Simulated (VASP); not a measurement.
SmO:

```
Sm O
1.0
     0.00000    2.51600    2.51600
     2.51600    0.00000    2.51600
     2.51600    2.51600    0.00000
Sm O
1 1
Cartesian
  2.5160 2.5160 2.5160
  0.0000 0.0000 0.0000
```

Base run:

- Program: VASP 6.6.1
- Functional: LDA
- Potentials or basis: VASP PAW PBE potentials, release 64 (Sm, O)
- Cutoff: 600 eV
- k mesh: 7 × 7 × 7
- Occupations: gaussian, width 0.05 eV
- Spin: collinear spin, ferromagnetic start
- Starting moments: [6.0, 0.0] μB
- Hubbard terms: Sm f U = 5.0 eV

Its results: pressure -6.3 GPa; net moment 5.86 μB per cell; site moments Sm +5.56; O -0.09 μB.

The run is repeated on the same cell with these changes: moments at the start from [6.0, 0.0] to [2.97, -0.02]. What comes out?

Pressure -1.5 GPa; net moment 5.96 μB per cell; site moments Sm +5.68; O -0.09 μB.

Caveats: the magnetic or orbital state may not be the lowest; the PAW data sets were made with another functional, which shifts forces and pressure a little; the cell stands under tension (at least some runs).

Timing: of two timed runs behind this (LDA+U single point; inputs of 2 atoms), the shorter needed 63 s of wall time and the longer 98 s, on one MPI rank of Intel Xeon 8481C. Launch command: `mpirun -np 1 vasp_std > vasp.out`. The hosts were shared, so the times are rough.
